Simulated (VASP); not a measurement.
# ZnNi (Pm-3m) in VASP: notebook, part 2 of 2

VASP 6.6.1. The steps go on from the part before.

### 3 Single point, LDA

This run uses another cell than the first one, of 10.95 Å³/atom.

File INCAR:

```
SYSTEM = ZnNi
PREC = Accurate
ENCUT = 600
EDIFF = 1E-6
ISMEAR = -1
SIGMA = 0.15
LREAL = .False.
LASPH = .True.
NELM = 120
ALGO = Normal
ISIF = 2
LWAVE = .False.
LCHARG = .False.
GGA = CA
NBANDS = 18
GGA_COMPAT = .False.
```

File KPOINTS:

```
Automatic mesh
0
Gamma
  16 16 16
  0 0 0
```

File POSCAR:

```
ZnNi
1.0
    2.7980212469      0.0000000000      0.0000000000
    0.0000000000      2.7980212469      0.0000000000
    0.0000000000      0.0000000000      2.7980212469
Zn Ni
1 1
Direct
    0.5000000000      0.5000000000      0.5000000000
    0.0000000000      0.0000000000      0.0000000000
```

Potentials or basis: VASP PAW LDA potentials, release 64 (Zn, Ni).

Run with:

```bash
$ cat potpaw_LDA.64/Zn/POTCAR potpaw_LDA.64/Ni/POTCAR > POTCAR
$ mpirun -np 1 vasp_std > vasp.out
```

OUTCAR:

```text
SYSTEM = ZnNi
   PREC = Accurate
   ENCUT = 600
   EDIFF = 1E-6
   ISMEAR = -1
   LREAL = .False.
   LASPH = .True.
   NELM = 120
   ISIF = 2
   GGA = CA

 ion  position               nearest neighbor table
   1  0.500  0.500  0.500-   2 2.42   2 2.42   2 2.42   2 2.42   2 2.42   2 2.42   2 2.42   2 2.42

   2  0.000  0.000  0.000-   1 2.42   1 2.42   1 2.42   1 2.42   1 2.42   1 2.42   1 2.42   1 2.42

  LATTYP: Found a simple cubic cell.
 ALAT       =     2.7980212469

  Lattice vectors:

 A1 = (   2.7980212469,   0.0000000000,   0.0000000000)
 A2 = (   0.0000000000,   2.7980212469,   0.0000000000)
 A3 = (   0.0000000000,   0.0000000000,   2.7980212469)

Analysis of symmetry for initial positions (statically):
=====================================================================
 Subroutine PRICEL returns:
 Original cell was already a primitive cell.

 Routine SETGRP: Setting up the symmetry group for a
 simple cubic supercell.

 Subroutine GETGRP returns: Found 48 space group operations
 (whereof 48 operations were pure point group operations)
 out of a pool of 48 trial point group operations.

The static configuration has the point symmetry O_h .

Analysis of symmetry for dynamics (positions and initial velocities):
=====================================================================
 Subroutine PRICEL returns:
 Original cell was already a primitive cell.

 Routine SETGRP: Setting up the symmetry group for a
 simple cubic supercell.

 Subroutine GETGRP returns: Found 48 space group operations
 (whereof 48 operations were pure point group operations)
 out of a pool of 48 trial point group operations.

The dynamic configuration has the point symmetry O_h .

 Subroutine INISYM returns: Found 48 space group operations
 (whereof 48 operations are pure point group operations),
 and found     1 'primitive' translations

----------------------------------------------------------------------------------------

                                     Primitive cell

  volume of cell :      21.9055

  direct lattice vectors                    reciprocal lattice vectors
     2.798021247  0.000000000  0.000000000     0.357395428  0.000000000  0.000000000
     0.000000000  2.798021247  0.000000000     0.000000000  0.357395428  0.000000000
     0.000000000  0.000000000  2.798021247     0.000000000  0.000000000  0.357395428

  length of vectors
     2.798021247  2.798021247  2.798021247     0.357395428  0.357395428  0.357395428

  position of ions in fractional coordinates (direct lattice)
     0.500000000  0.500000000  0.500000000
     0.000000000  0.000000000  0.000000000

  ion indices of the primitive-cell ions
   primitive index   ion index
                 1           1
                 2           2

----------------------------------------------------------------------------------------

 KPOINTS: Automatic mesh

Automatic generation of k-mesh.
 Grid dimensions read from file:
 generate k-points for:   16   16   16

 Generating k-lattice:

  Cartesian coordinates                     Fractional coordinates (reciprocal lattice)
     0.022337214  0.000000000  0.000000000     0.062500000  0.000000000  0.000000000
     0.000000000  0.022337214  0.000000000     0.000000000  0.062500000  0.000000000
     0.000000000  0.000000000  0.022337214     0.000000000  0.000000000  0.062500000

  Length of vectors
     0.022337214  0.022337214  0.022337214

  Shift w.r.t. Gamma in fractional coordinates (k-lattice)
     0.000000000  0.000000000  0.000000000

 Subroutine IBZKPT returns following result:
 ===========================================

 Found    165 irreducible k-points:

 Following reciprocal coordinates:
            Coordinates               Weight
  0.000000  0.000000  0.000000      1.000000
  0.062500  0.000000  0.000000      6.000000
  0.125000  0.000000  0.000000      6.000000
  0.187500  0.000000  0.000000      6.000000
  0.250000  0.000000  0.000000      6.000000
  0.312500  0.000000  0.000000      6.000000
[... 16 lines left out ...]
  0.437500  0.125000  0.000000     24.000000
  0.500000  0.125000  0.000000     12.000000
 [... further k-points ...]
   k-points           NKPTS =    165   k-points in BZ     NKDIM =    165   number of bands    NBANDS=     18
   number of dos      NEDOS =    301   number of ions     NIONS =      2
   total plane-waves  NPLWV =  13824
   dimension x,y,z NGX =    24 NGY =   24 NGZ =   24
   dimension x,y,z NGXF=    48 NGYF=   48 NGZF=   48
   ions per type =               1   1
   NGX,Y,Z   is equivalent  to a cutoff of  14.26, 14.26, 14.26 a.u.
   NGXF,Y,Z  is equivalent  to a cutoff of  28.52, 28.52, 28.52 a.u.
 SYSTEM =  ZnNi
   PREC   = accura    normal or accurate (medium, high low for compatibility)
   ISTART =      0    job   : 0-new  1-cont  2-samecut
   ICHARG =      2    charge: 1-file 2-atom 10-const
   ISPIN  =      1    spin polarized calculation?
   LNONCOLLINEAR =      F non collinear calculations
   LSORBIT =      F    spin-orbit coupling
   LASPH  =      T    aspherical Exc in radial PAW
   ENCUT  =  600.0 eV  44.10 Ry    6.64 a.u.   5.59  5.59  5.59*2*pi/ulx,y,z
   NELM   =    120;   NELMIN=  2; NELMDL= -5     # of ELM steps
   EDIFF  = 0.1E-05   stopping-criterion for ELM
   LREAL  =      F    real-space projection
   EDIFFG = 0.1E-04   stopping-criterion for IOM
   NSW    =      0    number of steps for IOM
   IBRION =     -1    ionic relax: 0-MD 1-quasi-New 2-CG
   NFREE  =      0    steps in history (QN), initial steepest desc. (CG)
   ISIF   =      2    stress and relaxation
   ISYM   =      2    0-nonsym 1-usesym 2-fastsym
   POTIM  = 0.5000    time-step for ionic-motion
   TEBEG  =    0.0;   TEEND  =   0.0 temperature during run
   PSTRESS=    0.0 pullay stress
   NELECT =      22.0000    total number of electrons
   NUPDOWN=      -1.0000    fix difference up-down
   EMIN   =  10.00;   EMAX   =-10.00  energy-range for DOS
   EFERMI =   0.00;   METHOD = LEGACY
   ISMEAR =    -1;   SIGMA  =   0.15  broadening in eV -4-tet -1-fermi 0-gaus
   EFERMI_NEDOS =   21; number of points for ismear=-14 and -15
   IALGO  =     38    algorithm
   IMIX   =      4    mixing-type and parameters
     AMIX     =   0.40;   BMIX     =  1.00
     AMIX_MAG =   1.60;   BMIX_MAG =  1.00
  volume/ion in A,a.u.               =      10.95        73.91
  Fermi-wavevector in a.u.,A,eV,Ry     =   1.639450  3.098110 36.569668  2.687795
  Thomas-Fermi vector in A             =   2.730253
   LORBIT       =      0    0 simple, 1 ext, 2 COOP (PROOUT), +10 PAW based schemes
   GGA     = CA    functional components
   LHFCALC =     F    Hartree Fock is set to
   AEXX    =    0.0000 exact exchange contribution
   IVDW    =     0    specifies the selected vdW correction
   LEPSILON=     F    determine dielectric tensor
   LRPA    =     F    only Hartree local field effects (RPA)
 non-spin polarized calculation
  energy-cutoff  :      600.00
  volume of cell :       21.91
 maximum number of plane-waves:       744
 NGX is ok and might be reduce to    24

 number of electron      22.0000006 magnetization

 Free energy of the ion-electron system (eV)
  ---------------------------------------------------
  ext. energy  EPLUGINS =         0.00000000
  ---------------------------------------------------
  free energy    TOTEN  =        -9.06199237 eV

  energy without entropy =       -8.99331548  energy(sigma->0) =       -9.02765393

 E-fermi :   6.9164     XC(G=0): -13.6452

 val. band max:        6.9127872846   @ k =   0.4375   0.1250   0.0625
 cond. band min:       6.9328593360   @ k =   0.4375   0.1875   0.0000
 fundamental gap:      0.0200720513
 Fermi energy:         6.9163824150

 k-point     1 :       0.0000    0.0000    0.0000
  band No.  band energies     occupation
      1      -3.9055      2.00000
      2      -1.1014      2.00000
      3      -1.1014      2.00000
      4      -0.1391      2.00000
      5      -0.1391      2.00000
      6      -0.1391      2.00000
[... 10 lines left out ...]
     17      23.0606      0.00000
     18      32.5076      0.00000
[... 463 lines left out ...]
 k-point    24 :       0.5000    0.1250    0.0000
  band No.  band energies     occupation
      1      -1.0281      2.00000
      2      -0.7045      2.00000
      3      -0.6105      2.00000
      4      -0.3732      2.00000
      5      -0.1019      2.00000
      6       1.3606      2.00000
[... 10 lines left out ...]
     17      23.0335      0.00000
     18      24.5634      0.00000

 [... further k-points ...]

------------------------ aborting loop because EDIFF is reached ----------------------------------------

  FORCE on cell =-STRESS in cart. coord.  units (eV):
  Direction    XX          YY          ZZ          XY          YZ          ZX
  --------------------------------------------------------------------------------------
  -------------------------------------------------------------------------------------
  Total        0.4038348      0.4038348      0.4038348     -0.0000000      0.0000000     -0.0000000
  in kB       29.5366522     29.5366522     29.5366522     -0.0000000      0.0000000     -0.0000000
  external PRESSURE =      29.5366522 kB  Pullay stress =       0.0000000 kB

 VOLUME and BASIS-vectors are now :
 -----------------------------------------------------------------------------
  energy-cutoff  :      600.00
  volume of cell :       21.91
      direct lattice vectors                 reciprocal lattice vectors
     2.798021247  0.000000000  0.000000000     0.357395428  0.000000000  0.000000000
     0.000000000  2.798021247  0.000000000     0.000000000  0.357395428  0.000000000
     0.000000000  0.000000000  2.798021247     0.000000000  0.000000000  0.357395428

 POSITION                                       TOTAL-FORCE (eV/Angst)
 -----------------------------------------------------------------------------------
      1.39901      1.39901      1.39901         0.000000      0.000000      0.000000
      0.00000      0.00000      0.00000         0.000000      0.000000      0.000000
 -----------------------------------------------------------------------------------
    total drift:                                0.000000      0.000000     -0.000000

  FREE ENERGIE OF THE ION-ELECTRON SYSTEM (eV)
  ---------------------------------------------------
  free  energy   TOTEN  =        -9.0619923738 eV

  energy  without entropy=       -8.9933154814  energy(sigma->0) =       -9.02765393
```

It took 33 s on 1 thread of Intel Xeon 8481C, shared host; peak memory 0.19 GiB.

Results:

```
Free energy            : -9.0620 eV
Pressure               : 3.0 GPa
Band gap on the k mesh : zero (bands 11 and 12 overlap by 6.06 eV)
```

### 4 Single point, LDA

This run uses another cell than the first one, of 10.95 Å³/atom.

File INCAR:

```
  PREC = Accurate
  ENCUT = 600
  EDIFF = 1E-6
  ISMEAR = -1
  SIGMA = 0.15
  LREAL = False
  LASPH = True
  NELM = 120
  ALGO = Normal
  ISIF = 2
  LWAVE = False
  LCHARG = False
  NBANDS = 18
  GGA_COMPAT = False
```

File KPOINTS:

```
Automatic mesh
0
Gamma
  14 14 14
```

POSCAR is that of step 3.

Run with:

```bash
$ cat potpaw_LDA.64/Zn/POTCAR potpaw_LDA.64/Ni/POTCAR > POTCAR
$ mpirun -np 1 vasp_std > vasp.out
```

Wall time 52 s (1 thread of Intel Xeon 8481C, shared host); peak memory 0.17 GiB.

It converged, with:

| Property | Result |
| --- | --- |
| Free energy | -9.0617 eV |
| Pressure | 3.0 GPa |
| Band gap on the k mesh | zero (bands 11 and 12 overlap by 6.06 eV) |

Levels at points of the mesh, in eV from the Fermi level:
```tsv
k point	band 8	band 9	band 10	band 11	band 12	band 13	band 14	band 15
(0.00, 0.00, 0.00)	-2.45	-1.04	-1.04	-1.04	7.58	7.58	7.58	13.50
(0.50, 0.00, 0.00)	-2.64	-1.95	-1.95	-1.15	-0.17	13.98	13.98	14.82
(0.50, 0.50, 0.00)	-1.60	-1.60	-1.30	-1.30	-0.71	3.93	4.28	15.99
(0.50, 0.50, 0.50)	-3.66	-0.68	-0.68	5.35	5.74	5.74	5.74	6.37
```

### 5 Relaxation of cell and atoms, LDA, target pressure 2 GPa, at which the enthalpy is minimised

This run uses another cell than the first one, of 10.95 Å³/atom.

File INCAR:

```
PREC = Accurate
ENCUT = 600
EDIFF = 1E-7
ISMEAR = -1
SIGMA = 0.15
LREAL = F
LASPH = T
NELM = 120
ALGO = Normal
ISIF = 3
LWAVE = F
LCHARG = F
GGA = CA
IBRION = 2
NSW = 80
EDIFFG = -0.001
PSTRESS = 20.0
GGA_COMPAT = F
NELMIN = 4
```

File KPOINTS:

```
Automatic mesh
0
Gamma
  16 16 16
```

POSCAR is that of step 4.

Run with:

```bash
$ cat potpaw_LDA.64/Zn/POTCAR potpaw_LDA.64/Ni/POTCAR > POTCAR
$ mpirun -np 1 vasp_std > vasp.out
```

It took 84 s on 1 thread of Intel Xeon (Emerald Rapids), shared host; peak memory 0.19 GiB.

The run converged. Its results:

| Property | Result |
| --- | --- |
| Free energy | -9.0636 eV |
| Relaxed volume | 11.00 Å³/atom |
| Relaxed cell | a = 2.802 Å, b = 2.802 Å, c = 2.802 Å, α = 90.00°, β = 90.00°, γ = 90.00° |
| Space group after relaxing (to 0.1 Å) | Pm-3m (No. 221) |
| Energy change on relaxing (the run minimises the enthalpy) | -0.8 meV/atom |
| Ionic steps | 5 |
| Pressure after relaxing | 2.0 GPa |
| Band gap on the k mesh | zero (bands 11 and 12 overlap by 6.02 eV) |

Step by step:
```tsv
step	energy change (eV)	largest force (eV/Å)	pressure (GPa)	volume (Å³)
1	0.0000	0.0000	2.87	21.91
2	-0.0025	0.0000	1.27	22.10
3	-0.0016	0.0000	1.98	22.01
4	-0.0016	0.0000	2.01	22.01
5	-0.0016	0.0000	2.00	22.01
```

Final structure:
```xyz
2
Lattice="2.8024 0.0000 0.0000 0.0000 2.8024 0.0000 0.0000 0.0000 2.8024" Properties=species:S:1:pos:R:3 pbc="T T T"
Zn    1.4012    1.4012    1.4012
Ni    0.0000    0.0000    2.8024
```

Levels at points of the mesh, in eV from the Fermi level:
```
           k point  band 7  band 8  band 9  band 10  band 11  band 12  band 13  band 14  band 15
(0.00, 0.00, 0.00)   -2.43   -2.43   -1.03    -1.03    -1.03     7.57     7.57     7.57    13.47
(0.50, 0.00, 0.00)   -4.84   -2.62   -1.93    -1.93    -1.14    -0.17    13.93    13.93    14.78
(0.50, 0.50, 0.00)   -2.14   -1.59   -1.59    -1.29    -1.29    -0.71     3.90     4.25    15.93
(0.50, 0.50, 0.50)   -3.63   -3.63   -0.68    -0.68     5.31     5.73     5.73     5.73     6.35
```

Caveat: the cell is relaxed towards a set pressure, so the run minimises the enthalpy, not the energy. Spin polarisation is off, so any magnetic state and its effect on volume and gap are missing.

### 6 Relaxation of cell and atoms, LDA

This run uses another cell than the first one, of 11.05 Å³/atom.

File INCAR:

```
ALGO = Normal
EDIFF = 1E-7
EDIFFG = -0.001
ENCUT = 600
GGA = CA
GGA_COMPAT = F
IBRION = 2
ISIF = 3
ISMEAR = -1
LASPH = T
LCHARG = F
LREAL = F
LWAVE = F
NELM = 120
NELMIN = 4
NSW = 80
PREC = Accurate
SIGMA = 0.15
```

File KPOINTS:

```
k-points
0
Gamma
  14 14 14
```

File POSCAR:

```
ZnNi
1.0
    2.8066294855      0.0000000000      0.0000000000
    0.0000000000      2.8066294855      0.0000000000
    0.0000000000      0.0000000000      2.8066294855
Zn Ni
1 1
Direct
    0.5000000000      0.5000000000      0.5000000000
    0.0000000000      0.0000000000      0.0000000000
```

Potentials or basis: VASP PAW LDA potentials, release 64 (Zn, Ni).

Run with:

```bash
$ cat potpaw_LDA.64/Zn/POTCAR potpaw_LDA.64/Ni/POTCAR > POTCAR
$ mpirun -np 1 vasp_std > vasp.out
```

Wall time 64 s (1 thread of Intel Xeon (Emerald Rapids), shared host); peak memory 0.18 GiB.

The run converged. Its results:

| Quantity | Value |
| --- | --- |
| Free energy | -9.0649 eV |
| Relaxed volume | 11.12 Å³/atom |
| Relaxed cell | a = 2.812 Å, b = 2.812 Å, c = 2.812 Å, α = 90.00°, β = 90.00°, γ = 90.00° |
| Space group after relaxing (to 0.1 Å) | Pm-3m (No. 221) |
| Energy gained by relaxing | 0.2 meV/atom |
| Ionic steps | 5 |
| Pressure after relaxing | 0.0 GPa |
| Band gap on the k mesh | zero (bands 11 and 12 overlap by 5.93 eV) |

Step by step:
```tsv
step	energy change (eV)	largest force (eV/Å)	pressure (GPa)	volume (Å³)
1	0.0000	0.0000	1.05	22.11
2	-0.0002	0.0000	-0.81	22.34
3	-0.0005	0.0000	-0.02	22.24
4	-0.0005	0.0000	0.02	22.24
5	-0.0005	0.0000	0.00	22.24
```

Final structure:
```
Zn Ni
1.0
     2.81211    0.00000    0.00000
     0.00000    2.81211    0.00000
     0.00000    0.00000    2.81211
Zn Ni
1 1
Direct
  0.50000 0.50000 0.50000
  0.00000 0.00000 0.00000
```

Levels at points of the mesh, in eV from the Fermi level:
| k point | band 7 | band 8 | band 9 | band 10 | band 11 | band 12 | band 13 | band 14 | band 15 |
| --- | --- | --- | --- | --- | --- | --- | --- | --- | --- |
| (0.00, 0.00, 0.00) | -2.40 | -2.40 | -1.02 | -1.02 | -1.02 | 7.52 | 7.52 | 7.52 | 13.38 |
| (0.50, 0.00, 0.00) | -4.83 | -2.58 | -1.91 | -1.91 | -1.13 | -0.17 | 13.82 | 13.82 | 14.67 |
| (0.50, 0.50, 0.00) | -2.12 | -1.56 | -1.56 | -1.28 | -1.28 | -0.70 | 3.84 | 4.19 | 15.81 |
| (0.50, 0.50, 0.50) | -3.58 | -3.58 | -0.67 | -0.67 | 5.23 | 5.69 | 5.69 | 5.69 | 6.30 |

### 7 The runs side by side

```tsv
task	cell	k mesh	gap on the mesh (eV)	pressure (GPa)
single point	a = 2.798 Å, 2 atoms	16 × 16 × 16	none	3.0
single point	a = 2.798 Å, 2 atoms	14 × 14 × 14	none	3.0
relaxation of cell and atoms	relaxed to 2 GPa from a = 2.798 Å, 2 atoms	16 × 16 × 16	none	2.0
relaxation of cell and atoms	relaxed from a = 2.807 Å, 2 atoms	14 × 14 × 14	none	0.0
```

Alike in all rows: level LDA; potentials or basis VASP PAW LDA potentials, release 64 (Zn, Ni); no spin polarisation; cutoff (eV) 600; smearing fermi-dirac 0.15 eV.

Caveats: the cell is relaxed towards a set pressure, so the run minimises the enthalpy, not the energy (at least some runs).

Total energies depend on the potentials used, so only differences within one code and one set of settings carry meaning.

The gap in the log of VASP goes by the Fermi energy; the results here count the filled bands.